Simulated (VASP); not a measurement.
Runs of VASP 6.6.1 on Hf2Si. The structure is that of space group Fd-3m (No. 227), or close to it. The cells are those of the table. 

| task | cell | k mesh | gap on the mesh (eV) | pressure (GPa) |
| --- | --- | --- | --- | --- |
| single point | a = 5.621 Å, angles 60.0°, 6 atoms | 8 × 8 × 8 | none | (a) |
| single point | a = 5.365 Å, angles 60.0°, 6 atoms | 4 × 4 × 4 | none | 13.7 |
| relaxation of cell and atoms | relaxed from a = 5.365 Å, angles 60.0°, 6 atoms | 4 × 4 × 4 | none | 0.0 |
| single point | a = 5.611 Å, angles 60.0°, 6 atoms | 4 × 4 × 4 | none | -0.6 |

Alike in all rows: level PBE; potentials or basis VASP PAW PBE potentials, release 64 (Hf_pv, Si); no spin polarisation; cutoff (eV) 500; smearing gaussian 0.1 eV.

Problem. Estimate the missing entries.

Solution. (a) -0.4.

Caveats: spin-orbit coupling is left out, which moves the levels of the heavy elements; the cell stands under pressure (at least some runs).

A k mesh can miss the band edges, and the runs leave out spin-orbit coupling on Hf.

A gap of «none» marks levels without a gap at the run's occupations.

Wall times with 6 atoms in the input: PBE single point (3 runs), 20 to 75 s each; PBE cell relaxation, 50 s. They ran on one MPI rank of Intel Xeon 6975P-C (Granite Rapids). Launch command: `mpirun -np 1 vasp_std > vasp.out`. Each time covers all that its run computed. The hosts were shared with other jobs.
